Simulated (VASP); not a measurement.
# SnO (Pmn2_1) in VASP: a series of runs

Runs on SnO. Level: PBEsol. Tasks: single point.

All numbers are computed with VASP 6.6.1; they aren't measurements. Logs are shortened: lines on timing, memory, paths and dates and some standing lists are left out, and cuts for length are marked.

### Step 1. The cell of the first run

The structure is orthorhombic, space group Pmn2_1 (No. 31). The conventional cell has a = 3.355 Å, b = 5.674 Å, c = 4.222 Å, α = 90.00°, β = 90.00°, γ = 90.00°. Within 2.8 Å of Sn (site symmetry m) lie 3 O at 2.15 to 2.16 Å. Within 2.8 Å of O (site symmetry m) lie 3 Sn at 2.15 to 2.16 Å.

### Step 2. Single point, PBEsol

The input, INCAR:

```
ALGO     = Normal         # electronic algorithm
EDIFF    = 1E-6           # SCF threshold, eV
ENCUT    = 600            # plane-wave cutoff, eV
GGA      = PS             # functional
GGA_COMPAT= F            
ISIF     = 2              # what is computed and relaxed
ISMEAR   = 0              # smearing method
LASPH    = T              # aspherical terms in the spheres
LCHARG   = T              # write CHGCAR
LELF     = T              # ELF
LREAL    = F              # projectors in reciprocal space
LVHAR    = T            
LWAVE    = F              # write WAVECAR
NBANDS   = 28             # bands
NELM     = 120            # most SCF steps
PREC     = Accurate       # precision mode
SIGMA    = 0.1            # smearing width, eV
```

The input, KPOINTS:

```
k-points
0
Gamma
  6 4 4
```

The input, POSCAR:

```
SnO
1.0
    3.3550050000      0.0000000000      0.0000000000
    0.0000000000      5.6741040000      0.0000000000
    0.0000000000      0.0000000000      4.2219700000
Sn O
2 2
Direct
    0.0000000000      0.2319090000      0.5131440000
    0.5000000000      0.7680910000      0.0131440000
    0.0000000000      0.8912500000      0.7368570000
    0.5000000000      0.1087500000      0.2368570000
```

Potentials or basis: VASP PAW PBE potentials, release 64 (Sn_d, O).

Run with:

```bash
> cat potpaw_PBE.64/Sn_d/POTCAR potpaw_PBE.64/O/POTCAR > POTCAR
> mpirun -np 1 vasp_std > vasp.out
```

OUTCAR:

```text
EDIFF = 1E-6
   ENCUT = 600
   GGA = PS
   ISIF = 2
   ISMEAR = 0
   LASPH = T
   LREAL = F
   NELM = 120
   PREC = Accurate

 ion  position               nearest neighbor table
   1  0.000  0.232  0.513-   3 2.15   4 2.16   4 2.16
   2  0.500  0.768  0.013-   4 2.15   3 2.16   3 2.16
   3  0.000  0.891  0.737-   1 2.15   2 2.16   2 2.16
   4  0.500  0.109  0.237-   2 2.15   1 2.16   1 2.16

  LATTYP: Found a simple orthorhombic cell.
 ALAT       =     3.3550050000
 B/A-ratio  =     1.2584094510
 C/A-ratio  =     1.6912356315

  Lattice vectors:

 A1 = (  -3.3550050000,   0.0000000000,   0.0000000000)
 A2 = (   0.0000000000,   0.0000000000,   4.2219700000)
 A3 = (   0.0000000000,   5.6741040000,   0.0000000000)

Analysis of symmetry for initial positions (statically):
=====================================================================
 Subroutine PRICEL returns:
 Original cell was already a primitive cell.

 Routine SETGRP: Setting up the symmetry group for a
 simple orthorhombic supercell.

 Subroutine GETGRP returns: Found  4 space group operations
 (whereof  2 operations were pure point group operations)
 out of a pool of  8 trial point group operations.

The static configuration has the point symmetry C_1h.
 The point group associated with its full space group is C_2v.

Analysis of symmetry for dynamics (positions and initial velocities):
=====================================================================
 Subroutine PRICEL returns:
 Original cell was already a primitive cell.

 Routine SETGRP: Setting up the symmetry group for a
 simple orthorhombic supercell.

 Subroutine GETGRP returns: Found  4 space group operations
 (whereof  2 operations were pure point group operations)
 out of a pool of  8 trial point group operations.

The dynamic configuration has the point symmetry C_1h.
 The point group associated with its full space group is C_2v.

 Subroutine INISYM returns: Found  4 space group operations
 (whereof  2 operations are pure point group operations),
 and found     1 'primitive' translations

----------------------------------------------------------------------------------------

                                     Primitive cell

  volume of cell :      80.3722

  direct lattice vectors                    reciprocal lattice vectors
     3.355005000  0.000000000  0.000000000     0.298062149  0.000000000  0.000000000
     0.000000000  5.674104000  0.000000000     0.000000000  0.176239279  0.000000000
     0.000000000  0.000000000  4.221970000     0.000000000  0.000000000  0.236856254

  length of vectors
     3.355005000  5.674104000  4.221970000     0.298062149  0.176239279  0.236856254

  position of ions in fractional coordinates (direct lattice)
     0.000000000  0.231909000  0.513144000
     0.500000000  0.768091000  0.013144000
     0.000000000  0.891250000  0.736857000
     0.500000000  0.108750000  0.236857000

  ion indices of the primitive-cell ions
   primitive index   ion index
                 1           1
                 2           2
                 3           3
                 4           4

----------------------------------------------------------------------------------------

 KPOINTS: k-points

Automatic generation of k-mesh.
 Grid dimensions read from file:
 generate k-points for:    6    4    4

 Generating k-lattice:

  Cartesian coordinates                     Fractional coordinates (reciprocal lattice)
     0.049677025  0.000000000  0.000000000     0.166666667  0.000000000  0.000000000
     0.000000000  0.044059820  0.000000000     0.000000000  0.250000000  0.000000000
     0.000000000  0.000000000  0.059214064     0.000000000  0.000000000  0.250000000

  Length of vectors
     0.049677025  0.044059820  0.059214064

  Shift w.r.t. Gamma in fractional coordinates (k-lattice)
     0.000000000  0.000000000  0.000000000

 Subroutine IBZKPT returns following result:
 ===========================================

 Found     36 irreducible k-points:

 Following reciprocal coordinates:
            Coordinates               Weight
  0.000000  0.000000  0.000000      1.000000
  0.166667  0.000000  0.000000      2.000000
  0.333333  0.000000  0.000000      2.000000
  0.500000  0.000000  0.000000      1.000000
  0.000000  0.250000  0.000000      2.000000
  0.166667  0.250000  0.000000      4.000000
[... 16 lines left out ...]
  0.333333  0.500000  0.250000      4.000000
  0.500000  0.500000  0.250000      2.000000
 [... further k-points ...]
   k-points           NKPTS =     36   k-points in BZ     NKDIM =     36   number of bands    NBANDS=     28
   number of dos      NEDOS =    301   number of ions     NIONS =      4
   total plane-waves  NPLWV =  48384
   dimension x,y,z NGX =    28 NGY =   48 NGZ =   36
   dimension x,y,z NGXF=    56 NGYF=   96 NGZF=   72
   ions per type =               2   2
   NGX,Y,Z   is equivalent  to a cutoff of  13.87, 14.06, 14.18 a.u.
[... 59 lines left out ...]

 E-fermi :   5.1982     XC(G=0):  -9.7646

 val. band max:        4.7064654591   @ k =   0.0000   0.0000   0.0000
 cond. band min:       6.2849075227   @ k =   0.3333   0.5000   0.0000
 fundamental gap:      1.5784420636
 Fermi energy:         5.1981865002

 k-point     1 :       0.0000    0.0000    0.0000
  band No.  band energies     occupation
      1     -16.4175      2.00000
      2     -16.0908      2.00000
      3     -16.0068      2.00000
      4     -15.9804      2.00000
      5     -15.9530      2.00000
      6     -15.9218      2.00000
[... 20 lines left out ...]
     27      13.3574      0.00000
     28      13.9397      0.00000

 k-point     2 :       0.1667    0.0000    0.0000
  band No.  band energies     occupation
      1     -16.4070      2.00000
      2     -16.0964      2.00000
      3     -16.0209      2.00000
      4     -15.9901      2.00000
      5     -15.9654      2.00000
      6     -15.9228      2.00000
[... 20 lines left out ...]
     27      13.2932      0.00000
     28      14.1101      0.00000

 k-point     3 :       0.3333    0.0000    0.0000
  band No.  band energies     occupation
      1     -16.4012      2.00000
      2     -16.2586      2.00000
      3     -15.9759      2.00000
      4     -15.9630      2.00000
      5     -15.9494      2.00000
      6     -15.9309      2.00000
[... 20 lines left out ...]
     27      12.7776      0.00000
     28      14.3588      0.00000

 k-point     4 :       0.5000    0.0000    0.0000
  band No.  band energies     occupation
      1     -16.3724      2.00000
      2     -16.3724      2.00000
      3     -15.9652      2.00000
      4     -15.9652      2.00000
      5     -15.9302      2.00000
      6     -15.9302      2.00000
[... 20 lines left out ...]
     27      13.9381      0.00000
     28      13.9381      0.00000

 k-point     5 :       0.0000    0.2500    0.0000
  band No.  band energies     occupation
      1     -16.4135      2.00000
      2     -16.0929      2.00000
      3     -16.0035      2.00000
      4     -15.9788      2.00000
      5     -15.9544      2.00000
      6     -15.9257      2.00000
[... 20 lines left out ...]
     27      13.6881      0.00000
     28      14.1393      0.00000

 k-point     6 :       0.1667    0.2500    0.0000
  band No.  band energies     occupation
      1     -16.4050      2.00000
      2     -16.0962      2.00000
      3     -16.0234      2.00000
      4     -15.9884      2.00000
      5     -15.9637      2.00000
      6     -15.9249      2.00000
[... 463 lines left out ...]
      5     -15.9640      2.00000
      6     -15.9561      2.00000
[... 20 lines left out ...]
     27      14.2650      0.00000
     28      14.6115      0.00000

 k-point    22 :       0.1667    0.5000    0.2500
  band No.  band energies     occupation
      1     -16.3740      2.00000
      2     -16.1660      2.00000
      3     -16.0112      2.00000
      4     -15.9848      2.00000
      5     -15.9647      2.00000
      6     -15.9430      2.00000
[... 20 lines left out ...]
     27      14.9129      0.00000
     28      15.0776      0.00000

 k-point    23 :       0.3333    0.5000    0.2500
  band No.  band energies     occupation
      1     -16.3921      2.00000
      2     -16.2920      2.00000
      3     -15.9786      2.00000
      4     -15.9784      2.00000
      5     -15.9379      2.00000
      6     -15.9310      2.00000
[... 20 lines left out ...]
     27      14.3830      0.00000
     28      14.4909      0.00000

 k-point    24 :       0.5000    0.5000    0.2500
  band No.  band energies     occupation
      1     -16.3850      2.00000
      2     -16.3850      2.00000
      3     -15.9754      2.00000
      4     -15.9754      2.00000
      5     -15.9204      2.00000
      6     -15.9204      2.00000
[... 20 lines left out ...]
     27      14.2035      0.00000
     28      14.2035      0.00000

 [... further k-points ...]

------------------------ aborting loop because EDIFF is reached ----------------------------------------

  FORCE on cell =-STRESS in cart. coord.  units (eV):
  Direction    XX          YY          ZZ          XY          YZ          ZX
  --------------------------------------------------------------------------------------
  -------------------------------------------------------------------------------------
  Total       -1.7916195     -1.3149025     -1.2948501      0.0000000      0.0000000      0.0000000
  in kB      -35.7150079    -26.2119009    -25.8121678      0.0000000      0.0000000      0.0000000
  external PRESSURE =     -29.2463589 kB  Pullay stress =       0.0000000 kB

 VOLUME and BASIS-vectors are now :
 -----------------------------------------------------------------------------
  energy-cutoff  :      600.00
  volume of cell :       80.37
      direct lattice vectors                 reciprocal lattice vectors
     3.355005000  0.000000000  0.000000000     0.298062149  0.000000000  0.000000000
     0.000000000  5.674104000  0.000000000     0.000000000  0.176239279  0.000000000
     0.000000000  0.000000000  4.221970000     0.000000000  0.000000000  0.236856254

 POSITION                                       TOTAL-FORCE (eV/Angst)
 -----------------------------------------------------------------------------------
      0.00000      1.31588      2.16648         0.000000     -0.338846     -0.097788
      1.67750      4.35823      0.05549         0.000000      0.338846     -0.097788
      0.00000      5.05705      3.11099         0.000000      0.120826      0.097788
      1.67750      0.61706      1.00000         0.000000     -0.120826      0.097788
 -----------------------------------------------------------------------------------
    total drift:                                0.000000      0.000000     -0.000038

  FREE ENERGIE OF THE ION-ELECTRON SYSTEM (eV)
  ---------------------------------------------------
  free  energy   TOTEN  =       -23.8008237533 eV

  energy  without entropy=      -23.8008237533  energy(sigma->0) =      -23.80082375
```

It took 2.4 min on 1 thread of Oxide Virtual Turin-like, shared host; peak memory 0.21 GiB.

Results:

```
Free energy            : -23.8008 eV
Pressure               : -2.9 GPa
Largest force          : 0.353 eV/Å
Band gap on the k mesh : 1.58 eV (least direct gap 2.33 eV)
```

Forces on the atoms (eV/Å):
```
Sn   0.000 -0.339 -0.098
Sn   0.000  0.339 -0.098
O    0.000  0.121  0.098
O    0.000 -0.121  0.098
```

Caveat: the PAW data sets were made with another functional, which shifts forces and pressure a little; spin-orbit coupling is left out, which moves the levels of the heavy elements. A k mesh can miss the band edges.

### Step 3. Single point, PBEsol

This run uses another cell than the first one, of 18.38 Å³/atom.

The input, INCAR:

```
SYSTEM = SnO
ALGO     = Normal         ! electronic algorithm
EDIFF    = 1E-6           ! SCF threshold, eV
ENCUT    = 600            ! plane-wave cutoff, eV
GGA      = PS             ! functional
GGA_COMPAT= .FALSE.      
ISIF     = 2              ! what is computed and relaxed
ISMEAR   = 0              ! smearing method
LASPH    = .TRUE.         ! aspherical terms in the spheres
LCHARG   = .TRUE.         ! write CHGCAR
LELF     = .TRUE.         ! ELF
LREAL    = .FALSE.        ! projectors in reciprocal space
LVHAR    = .TRUE.       
LWAVE    = .FALSE.        ! write WAVECAR
NBANDS   = 28             ! bands
NELM     = 120            ! most SCF steps
PREC     = Accurate       ! precision mode
SIGMA    = 0.02           ! smearing width, eV
```

The input, KPOINTS:

```
k-points
0
G
  8 6 6
  0 0 0
```

The input, POSCAR:

```
SnO
1.0
    3.3168141705      0.0000000000      0.0000000000
    0.0000000000      5.7147632903      0.0000000000
    0.0000000000      0.0000000000      3.8797469210
Sn O
2 2
Direct
    0.0000000000      0.2335821431      0.5268540768
    0.5000000000      0.7664178569      0.0268540768
    0.0000000000      0.8851623733      0.7231469232
    0.5000000000      0.1148376267      0.2231469232
```

Potentials or basis: VASP PAW PBE potentials, release 64 (Sn_d, O).

Run with:

```bash
> cat potpaw_PBE.64/Sn_d/POTCAR potpaw_PBE.64/O/POTCAR > POTCAR
> mpirun -np 1 vasp_std > vasp.out
```

Wall time 3.9 min (1 thread of Oxide Virtual Turin-like, shared host); peak memory 0.27 GiB.

It converged, with:

```
Free energy            : -23.8372 eV
Pressure               : 0.2 GPa
Largest force          : 0.089 eV/Å
Band gap on the k mesh : 1.23 eV (least direct gap 1.85 eV)
```

Forces on the atoms (eV/Å):
```
Sn   0.000  0.083  0.031
Sn   0.000 -0.083  0.031
O    0.000  0.001 -0.031
O    0.000 -0.001 -0.031
```

Stress tensor (GPa, compression positive):
```
0.28 0.00 0.00
0.00 0.28 0.00
0.00 0.00 0.13
```

Levels at points of the mesh, in eV from the valence-band top:
| k point | band 16 | band 17 | band 18 | band 19 | band 20 | band 21 | band 22 | band 23 | band 24 | band 25 |
| --- | --- | --- | --- | --- | --- | --- | --- | --- | --- | --- |
| (0.00, 0.00, 0.00) | -4.13 | -3.83 | -2.75 | -2.26 | 0.00 | 3.19 | 3.26 | 6.27 | 6.27 | 8.07 |
| (0.50, 0.00, 0.00) | -4.52 | -2.81 | -2.81 | -1.29 | -1.29 | 2.47 | 2.47 | 5.80 | 5.80 | 6.97 |
| (0.00, 0.50, 0.00) | -4.10 | -4.05 | -2.78 | -1.89 | -1.59 | 3.28 | 4.46 | 5.07 | 5.52 | 6.99 |
| (0.50, 0.50, 0.00) | -4.28 | -2.82 | -2.82 | -1.10 | -1.10 | 1.95 | 1.95 | 6.41 | 6.41 | 7.21 |
| (0.00, 0.00, 0.50) | -3.77 | -3.33 | -3.33 | -1.53 | -1.53 | 2.47 | 2.47 | 5.47 | 5.47 | 7.99 |
| (0.50, 0.00, 0.50) | -4.31 | -3.59 | -3.59 | -1.21 | -1.21 | 2.16 | 2.16 | 4.55 | 4.55 | 7.01 |
| (0.00, 0.50, 0.50) | -3.33 | -3.14 | -3.14 | -1.54 | -1.54 | 1.91 | 1.91 | 5.94 | 5.94 | 7.86 |
| (0.50, 0.50, 0.50) | -4.45 | -3.85 | -3.85 | -0.48 | -0.48 | 2.37 | 2.37 | 4.15 | 4.15 | 6.21 |

Caveat: the PAW data sets were made with another functional, which shifts forces and pressure a little; spin-orbit coupling is left out, which moves the levels of the heavy elements.

### Step 4. Single point, PBEsol

This run uses another cell than the first one, of 18.38 Å³/atom.

The input, INCAR:

```
PREC = Accurate ; ENCUT = 600
EDIFF = 1E-6 ; ISMEAR = 0
SIGMA = 0.02 ; LREAL = F
LASPH = T ; NELM = 120
ALGO = Normal ; ISIF = 2
LWAVE = F ; LCHARG = F
GGA = PS ; NBANDS = 28
GGA_COMPAT = F
```

The input, KPOINTS:

```
regular mesh
0
Gamma
  8 6 8
```

POSCAR is that of step 3.

Run with:

```bash
> cat potpaw_PBE.64/Sn_d/POTCAR potpaw_PBE.64/O/POTCAR > POTCAR
> mpirun -np 1 vasp_std > vasp.out
```

It took 4.8 min on 1 thread of Oxide Virtual Turin-like, shared host; peak memory 0.3 GiB.

It converged, with:

```yaml
Free_energy: -23.8372 eV
Pressure: 0.2 GPa
Largest_force: 0.089 eV/Å
Band_gap_on_the_k_mesh: 1.23 eV (least direct gap 1.85 eV)
```

Forces on the atoms (eV/Å):
```
Sn   0.000  0.083  0.031
Sn   0.000 -0.083  0.031
O    0.000  0.001 -0.031
O    0.000 -0.001 -0.031
```

Stress tensor (GPa, compression positive):
```
0.28 0.00 0.00
0.00 0.28 0.00
0.00 0.00 0.13
```

Levels at points of the mesh, in eV from the valence-band top:
| k point | band 16 | band 17 | band 18 | band 19 | band 20 | band 21 | band 22 | band 23 | band 24 | band 25 |
| --- | --- | --- | --- | --- | --- | --- | --- | --- | --- | --- |
| (0.00, 0.00, 0.00) | -4.13 | -3.83 | -2.75 | -2.26 | 0.00 | 3.19 | 3.26 | 6.27 | 6.27 | 8.07 |
| (0.50, 0.00, 0.00) | -4.52 | -2.81 | -2.81 | -1.29 | -1.29 | 2.47 | 2.47 | 5.80 | 5.80 | 6.97 |
| (0.00, 0.50, 0.00) | -4.10 | -4.05 | -2.78 | -1.89 | -1.59 | 3.28 | 4.46 | 5.07 | 5.52 | 6.99 |
| (0.50, 0.50, 0.00) | -4.28 | -2.82 | -2.82 | -1.10 | -1.10 | 1.95 | 1.95 | 6.41 | 6.41 | 7.21 |
| (0.00, 0.00, 0.50) | -3.77 | -3.33 | -3.33 | -1.53 | -1.53 | 2.47 | 2.47 | 5.47 | 5.47 | 7.99 |
| (0.50, 0.00, 0.50) | -4.31 | -3.59 | -3.59 | -1.21 | -1.21 | 2.16 | 2.16 | 4.55 | 4.55 | 7.01 |
| (0.00, 0.50, 0.50) | -3.33 | -3.14 | -3.14 | -1.54 | -1.54 | 1.91 | 1.91 | 5.94 | 5.94 | 7.86 |
| (0.50, 0.50, 0.50) | -4.45 | -3.85 | -3.85 | -0.48 | -0.48 | 2.37 | 2.37 | 4.15 | 4.15 | 6.21 |

Caveat: the PAW data sets were made with another functional, which shifts forces and pressure a little; spin-orbit coupling is left out, which moves the levels of the heavy elements. A k mesh can miss the band edges.

### Step 5. Overview

```csv
cell,k mesh,smearing,gap on the mesh (eV),pressure (GPa),largest force (eV/Å)
"a = 3.355, b = 5.674, c = 4.222 Å, 4 atoms, atomic positions A",6 × 4 × 4,gaussian 0.1 eV,1.58,-2.9,0.35
"a = 3.317, b = 5.715, c = 3.880 Å, 4 atoms, atomic positions B",8 × 6 × 6,gaussian 0.02 eV,1.23,0.2,0.09
"a = 3.317, b = 5.715, c = 3.880 Å, 4 atoms, atomic positions B",8 × 6 × 8,gaussian 0.02 eV,1.23,0.2,0.09
```

Alike in all rows: task single point; level PBEsol; potentials or basis VASP PAW PBE potentials, release 64 (Sn_d, O); no spin polarisation; cutoff (eV) 600.

Caveats: the PAW data sets were made with another functional, which shifts forces and pressure a little; spin-orbit coupling is left out, which moves the levels of the heavy elements.

Total energies depend on the potentials used, so only differences within one code and one set of settings carry meaning.
